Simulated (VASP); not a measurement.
Hf6MgO16 (a cell with a defect): single point with LDA

Hf6MgO16 (a cell with a defect):

```
Hf Mg O
1.0
     0.00000    5.06970    5.10173
     5.29432    0.00000    5.10173
     5.29432    5.06970    0.00000
Hf Mg O
6 1 16
Direct
  0.24183 0.02633 0.00834
  0.78355 0.98910 0.47598
  0.23038 0.03096 0.49062
  0.70642 0.54085 0.00537
  0.22357 0.49772 0.47765
  0.77014 0.00356 0.94849
  0.29646 0.46889 0.99070
  0.97452 0.27516 0.11660
  0.54236 0.88821 0.50560
  0.31319 0.39381 0.75486
  0.92699 0.94382 0.16151
  0.16158 0.37551 0.32391
  0.59195 0.92319 0.82209
  0.36065 0.67240 0.11841
  0.86509 0.13065 0.60556
  0.14713 0.84773 0.40583
  0.63912 0.33640 0.94131
  0.41668 0.06974 0.13940
  0.89600 0.60993 0.67322
  0.16149 0.16574 0.72258
  0.76182 0.67751 0.14519
  0.13119 0.78929 0.82489
  0.55792 0.30612 0.38074
```

| Property | Result |
| --- | --- |
| Program | VASP 6.6.1 |
| Task | single point |
| Functional | LDA |
| Potentials or basis | VASP PAW LDA potentials, release 64 (Hf_pv, Mg, O) |
| Cutoff | 520 eV |
| k mesh | 1 × 1 × 1, shifted |
| Occupations | fermi-dirac, width 0.01 eV |
| Spin | no spin polarisation |

| Item | Value |
| --- | --- |
| Largest force | 0.704 eV/Å |

Forces in eV/Å, atoms in the order of the input:
```
Hf   0.272 -0.042  0.000
Hf   0.045 -0.133  0.206
Hf   0.051 -0.302 -0.035
Hf  -0.022  0.129 -0.029
Hf  -0.198  0.196 -0.182
Hf  -0.115  0.031  0.127
Mg  -0.042  0.021 -0.007
O   -0.270 -0.216 -0.269
O    0.583 -0.282  0.256
O   -0.128 -0.270 -0.273
O    0.060 -0.148 -0.010
O   -0.096  0.643 -0.007
O   -0.003  0.149 -0.192
O    0.114  0.033  0.133
O   -0.283  0.452 -0.431
O    0.046 -0.028  0.048
O    0.186  0.369 -0.129
O   -0.086 -0.128 -0.118
O    0.310 -0.006  0.260
O   -0.205  0.316  0.160
O   -0.101 -0.652  0.245
O    0.082 -0.108  0.172
O   -0.198 -0.025  0.074
```

Levels at points of the mesh, in eV from the Fermi level:
| k point | band 78 | band 79 | band 80 | band 81 | band 82 | band 83 | band 84 | band 85 |
| --- | --- | --- | --- | --- | --- | --- | --- | --- |
| (0.25, 0.25, 0.25) | -0.39 | -0.27 | -0.13 | -0.09 | 0.10 | 4.44 | 4.72 | 4.98 |

It took 2.5 min on 1 thread of Intel(R) Xeon(R) 6975P-C (Granite Rapids), with other jobs on the host, peak memory 0.36 GiB.

Caveat: the k points lie up to 1.06 Å⁻¹ apart; the cell carries a net charge on a neutralising background, which shifts energy and pressure; the cell is charged against a uniform background, so pressure and absolute levels hang on convention; spin-orbit coupling is left out, which moves the levels of the heavy elements.
